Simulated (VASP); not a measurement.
# Ti (Im-3m) in VASP: single point with r2SCAN

Aim: the single point of Ti with r2SCAN.

All numbers are computed with VASP 6.6.1; they aren't measurements. Logs are shortened: lines on timing, memory, paths and dates and some standing lists are left out, and cuts for length are marked.

## 1. The cell of the first run

It takes space group Im-3m (No. 229, cubic). The conventional cell has a = 3.210 Å, b = 3.210 Å, c = 3.210 Å, α = 90.00°, β = 90.00°, γ = 90.00°. Within 3.7 Å of Ti (site symmetry m-3m) lie 14 Ti at 2.78 to 3.21 Å.

This isn't the form of Ti at room conditions, which is hcp.

## 2. Single point, r2SCAN

POSCAR

```
Ti
1.0
   -1.6050139002      1.6050139002      1.6050139002
    1.6050139002     -1.6050139002      1.6050139002
    1.6050139002      1.6050139002     -1.6050139002
Ti
1
Direct
    0.0000000000      0.0000000000      0.0000000000
```

INCAR.step1

```
SYSTEM = Ti
PREC = Accurate ; ENCUT = 550
ISMEAR = 0 ; SIGMA = 0.1
LREAL = .False. ; LASPH = .True.
NELM = 120 ; NBANDS = 12
GGA = PE ; ALGO = Normal
EDIFF = 1E-5 ; LWAVE = .True.
LCHARG = .False. ; GGA_COMPAT = .False.
```

INCAR.step2

```
SYSTEM = Ti
PREC = Accurate ; ENCUT = 550
EDIFF = 1E-6 ; ISMEAR = 0
SIGMA = 0.1 ; LREAL = .False.
LASPH = .True. ; NELM = 120
ALGO = Normal ; ISIF = 2
LWAVE = .False. ; LCHARG = .False.
METAGGA = R2SCAN ; LMIXTAU = .True.
NBANDS = 12 ; ISTART = 1
GGA_COMPAT = .False.
```

KPOINTS

```
Automatic mesh
0
Gamma
  18 18 18
  0 0 0
```

Potentials or basis: VASP PAW PBE potentials, release 64 (Ti_sv).

Command:

```bash
> cat potpaw_PBE.64/Ti_sv/POTCAR > POTCAR
> cp INCAR.step1 INCAR
> mpirun -np 1 vasp_std > vasp.out
> cp INCAR.step2 INCAR
> mpirun -np 1 vasp_std > vasp.out
```

OUTCAR:

```text
SYSTEM = Ti
   PREC = Accurate
   ENCUT = 550
   EDIFF = 1E-6
   ISMEAR = 0
   LREAL = .False.
   LASPH = .True.
   NELM = 120
   ISIF = 2
   METAGGA = R2SCAN
   ISTART = 1

 ion  position               nearest neighbor table
   1  0.000  0.000  0.000-

  LATTYP: Found a body centered cubic cell.
 ALAT       =     3.2100278004

  Lattice vectors:

 A1 = (  -1.6050139002,   1.6050139002,   1.6050139002)
 A2 = (   1.6050139002,  -1.6050139002,   1.6050139002)
 A3 = (   1.6050139002,   1.6050139002,  -1.6050139002)

Analysis of symmetry for initial positions (statically):
=====================================================================
 Subroutine PRICEL returns:
 Original cell was already a primitive cell.

 Routine SETGRP: Setting up the symmetry group for a
 body centered cubic supercell.

 Subroutine GETGRP returns: Found 48 space group operations
 (whereof 48 operations were pure point group operations)
 out of a pool of 48 trial point group operations.

The static configuration has the point symmetry O_h .

Analysis of symmetry for dynamics (positions and initial velocities):
=====================================================================
 Subroutine PRICEL returns:
 Original cell was already a primitive cell.

 Routine SETGRP: Setting up the symmetry group for a
 body centered cubic supercell.

 Subroutine GETGRP returns: Found 48 space group operations
 (whereof 48 operations were pure point group operations)
 out of a pool of 48 trial point group operations.

The dynamic configuration has the point symmetry O_h .

 Subroutine INISYM returns: Found 48 space group operations
 (whereof 48 operations are pure point group operations),
 and found     1 'primitive' translations

----------------------------------------------------------------------------------------

                                     Primitive cell

  volume of cell :      16.5385

  direct lattice vectors                    reciprocal lattice vectors
    -1.605013900  1.605013900  1.605013900     0.000000000  0.311523782  0.311523782
     1.605013900 -1.605013900  1.605013900     0.311523782  0.000000000  0.311523782
     1.605013900  1.605013900 -1.605013900     0.311523782  0.311523782  0.000000000

  length of vectors
     2.779965622  2.779965622  2.779965622     0.440561157  0.440561157  0.440561157

  position of ions in fractional coordinates (direct lattice)
     0.000000000  0.000000000  0.000000000

  ion indices of the primitive-cell ions
   primitive index   ion index
                 1           1

----------------------------------------------------------------------------------------

 KPOINTS: Automatic mesh

Automatic generation of k-mesh.
 Grid dimensions read from file:
 generate k-points for:   18   18   18

 Generating k-lattice:

  Cartesian coordinates                     Fractional coordinates (reciprocal lattice)
     0.000000000  0.017306877  0.017306877     0.055555556  0.000000000  0.000000000
     0.017306877  0.000000000  0.017306877     0.000000000  0.055555556  0.000000000
     0.017306877  0.017306877  0.000000000     0.000000000  0.000000000  0.055555556

  Length of vectors
     0.024475620  0.024475620  0.024475620

  Shift w.r.t. Gamma in fractional coordinates (k-lattice)
     0.000000000  0.000000000  0.000000000

 Subroutine IBZKPT returns following result:
 ===========================================

 Found    195 irreducible k-points:

 Following reciprocal coordinates:
            Coordinates               Weight
  0.000000  0.000000  0.000000      1.000000
  0.055556  0.000000  0.000000     12.000000
  0.111111  0.000000  0.000000     12.000000
  0.166667  0.000000  0.000000     12.000000
  0.222222  0.000000  0.000000     12.000000
  0.277778  0.000000  0.000000     12.000000
[... 16 lines left out ...]
  0.333333  0.111111  0.000000     48.000000
  0.388889  0.111111  0.000000     48.000000
 [... further k-points ...]
   k-points           NKPTS =    195   k-points in BZ     NKDIM =    195   number of bands    NBANDS=     12
   number of dos      NEDOS =    301   number of ions     NIONS =      1
   total plane-waves  NPLWV =  13824
   dimension x,y,z NGX =    24 NGY =   24 NGZ =   24
   dimension x,y,z NGXF=    48 NGYF=   48 NGZF=   48
   ions per type =               1
   NGX,Y,Z   is equivalent  to a cutoff of  14.35, 14.35, 14.35 a.u.
   NGXF,Y,Z  is equivalent  to a cutoff of  28.70, 28.70, 28.70 a.u.
 SYSTEM =  Ti
   PREC   = accura    normal or accurate (medium, high low for compatibility)
   ISTART =      1    job   : 0-new  1-cont  2-samecut
   ICHARG =      0    charge: 1-file 2-atom 10-const
   ISPIN  =      1    spin polarized calculation?
   LNONCOLLINEAR =      F non collinear calculations
   LSORBIT =      F    spin-orbit coupling
   LASPH  =      T    aspherical Exc in radial PAW
   ENCUT  =  550.0 eV  40.42 Ry    6.36 a.u.   5.32  5.32  5.32*2*pi/ulx,y,z
   NELM   =    120;   NELMIN=  2; NELMDL=  0     # of ELM steps
   EDIFF  = 0.1E-05   stopping-criterion for ELM
   LREAL  =      F    real-space projection
   EDIFFG = 0.1E-04   stopping-criterion for IOM
   NSW    =      0    number of steps for IOM
   IBRION =     -1    ionic relax: 0-MD 1-quasi-New 2-CG
   NFREE  =      0    steps in history (QN), initial steepest desc. (CG)
   ISIF   =      2    stress and relaxation
   ISYM   =      2    0-nonsym 1-usesym 2-fastsym
   POTIM  = 0.5000    time-step for ionic-motion
   TEBEG  =    0.0;   TEEND  =   0.0 temperature during run
   PSTRESS=    0.0 pullay stress
   NELECT =      12.0000    total number of electrons
   NUPDOWN=      -1.0000    fix difference up-down
   EMIN   =  10.00;   EMAX   =-10.00  energy-range for DOS
   EFERMI =   0.00;   METHOD = LEGACY
   ISMEAR =     0;   SIGMA  =   0.10  broadening in eV -4-tet -1-fermi 0-gaus
   EFERMI_NEDOS =   21; number of points for ismear=-14 and -15
   IALGO  =     38    algorithm
   IMIX   =      4    mixing-type and parameters
     AMIX     =   0.40;   BMIX     =  1.00
     AMIX_MAG =   1.60;   BMIX_MAG =  1.00
  volume/ion in A,a.u.               =      16.54       111.61
  Fermi-wavevector in a.u.,A,eV,Ry     =   1.471081  2.779939 29.444068  2.164078
  Thomas-Fermi vector in A             =   2.586260
   LORBIT       =      0    0 simple, 1 ext, 2 COOP (PROOUT), +10 PAW based schemes
   METAGGA = R2SCAN    functional components
   LHFCALC =     F    Hartree Fock is set to
   AEXX    =    0.0000 exact exchange contribution
   IVDW    =     0    specifies the selected vdW correction
   LEPSILON=     F    determine dielectric tensor
   LRPA    =     F    only Hartree local field effects (RPA)
 non-spin polarized calculation
 Gauss-broadening in eV      SIGMA  =   0.10
  energy-cutoff  :      550.00
  volume of cell :       16.54
 maximum number of plane-waves:       498
 NGX is ok and might be reduce to    24

 number of electron      12.0000001 magnetization

 Free energy of the ion-electron system (eV)
  ---------------------------------------------------
  ext. energy  EPLUGINS =         0.00000000
  ---------------------------------------------------
  free energy    TOTEN  =       -12.80798668 eV

  energy without entropy =      -12.79871977  energy(sigma->0) =      -12.80335322

 E-fermi :   8.6473     XC(G=0): -12.6531

 val. band max:        8.6351564821   @ k =   0.5000   0.5000   0.1111
 cond. band min:       8.6544260862   @ k =  -0.2778   0.3333   0.1111
 fundamental gap:      0.0192696041
 Fermi energy:         8.6472505899

 k-point     1 :       0.0000    0.0000    0.0000
  band No.  band energies     occupation
      1     -50.1568      2.00000
      2     -24.8992      2.00000
      3     -24.8992      2.00000
      4     -24.8992      2.00000
      5       2.2086      2.00000
      6       9.8380      0.00000
      7       9.8380      0.00000
      8       9.8380      0.00000
      9      11.7270      0.00000
     10      11.7270      0.00000
     11      27.0897      0.00000
     12      27.0897      0.00000

 k-point     2 :       0.0556    0.0000    0.0000
  band No.  band energies     occupation
      1     -50.1518      2.00000
      2     -24.9249      2.00000
      3     -24.9068      2.00000
      4     -24.8994      2.00000
      5       2.3237      2.00000
      6       9.7822      0.00000
      7       9.8212      0.00000
      8       9.9221      0.00000
      9      11.6601      0.00000
     10      11.7299      0.00000
     11      26.9307      0.00000
     12      27.0853      0.00000

 k-point     3 :       0.1111    0.0000    0.0000
  band No.  band energies     occupation
      1     -50.1375      2.00000
      2     -24.9986      2.00000
      3     -24.9288      2.00000
      4     -24.9000      2.00000
      5       2.6605      2.00000
      6       9.6250      0.00000
      7       9.7481      0.00000
      8      10.1695      0.00000
      9      11.5094      0.00000
     10      11.7410      0.00000
     11      26.4243      0.00000
     12      26.9831      0.00000
[... 286 lines left out ...]
 k-point    23 :       0.3333    0.1111    0.0000
  band No.  band energies     occupation
      1     -50.0035      2.00000
      2     -25.6039      2.00000
      3     -25.1444      2.00000
      4     -24.9391      2.00000
      5       5.9969      2.00000
      6       8.3979      1.99958
      7       8.8697      0.00166
      8      11.5820      0.00000
      9      12.1713      0.00000
     10      13.2747      0.00000
     11      19.8172      0.00000
     12      23.0394      0.00000

 k-point    24 :       0.3889    0.1111    0.0000
  band No.  band energies     occupation
      1     -49.9897      2.00000
      2     -25.6611      2.00000
      3     -25.1708      2.00000
      4     -24.9403      2.00000
      5       6.1822      2.00000
      6       8.3066      2.00000
      7       9.1355      0.00000
      8      11.6640      0.00000
      9      12.2584      0.00000
     10      13.7432      0.00000
     11      18.7417      0.00000
     12      22.6566      0.00000

 [... further k-points ...]

------------------------ aborting loop because EDIFF is reached ----------------------------------------

  FORCE on cell =-STRESS in cart. coord.  units (eV):
  Direction    XX          YY          ZZ          XY          YZ          ZX
  --------------------------------------------------------------------------------------
  -------------------------------------------------------------------------------------
  Total        0.5162106      0.5162106      0.5162106      0.0000000      0.0000000      0.0000000
  in kB       50.0081911     50.0081911     50.0081911      0.0000000      0.0000000      0.0000000
  external PRESSURE =      50.0081911 kB  Pullay stress =       0.0000000 kB

 VOLUME and BASIS-vectors are now :
 -----------------------------------------------------------------------------
  energy-cutoff  :      550.00
  volume of cell :       16.54
      direct lattice vectors                 reciprocal lattice vectors
    -1.605013900  1.605013900  1.605013900     0.000000000  0.311523782  0.311523782
     1.605013900 -1.605013900  1.605013900     0.311523782  0.000000000  0.311523782
     1.605013900  1.605013900 -1.605013900     0.311523782  0.311523782  0.000000000

 POSITION                                       TOTAL-FORCE (eV/Angst)
 -----------------------------------------------------------------------------------
      0.00000      0.00000      0.00000        -0.000000     -0.000000      0.000000
 -----------------------------------------------------------------------------------
    total drift:                                0.000000      0.000000     -0.000000

  FREE ENERGIE OF THE ION-ELECTRON SYSTEM (eV)
  ---------------------------------------------------
  free  energy   TOTEN  =       -12.8079866769 eV

  energy  without entropy=      -12.7987197654  energy(sigma->0) =      -12.80335322
```

It took 1.8 min on 1 thread of Intel Xeon 8481C, shared host; peak memory 0.17 GiB.

Results:

```
Free energy            : -12.8080 eV
Pressure               : 5.0 GPa
Band gap on the k mesh : zero (bands 6 and 7 overlap by 1.87 eV)
```

Levels at points of the mesh, in eV from the Fermi level:
```tsv
k point	band 3	band 4	band 5	band 6	band 7	band 8	band 9	band 10
(0.00, 0.00, 0.00)	-33.55	-33.55	-6.44	1.19	1.19	1.19	3.08	3.08
(0.50, 0.00, 0.00)	-33.80	-33.55	-2.71	-0.38	1.12	3.10	3.48	4.76
(0.50, 0.50, 0.50)	-34.09	-34.09	-2.45	-2.45	4.38	4.38	4.38	9.18
```

Caveat: the cell stands under pressure; the PAW data sets were made with another functional, which shifts forces and pressure a little.
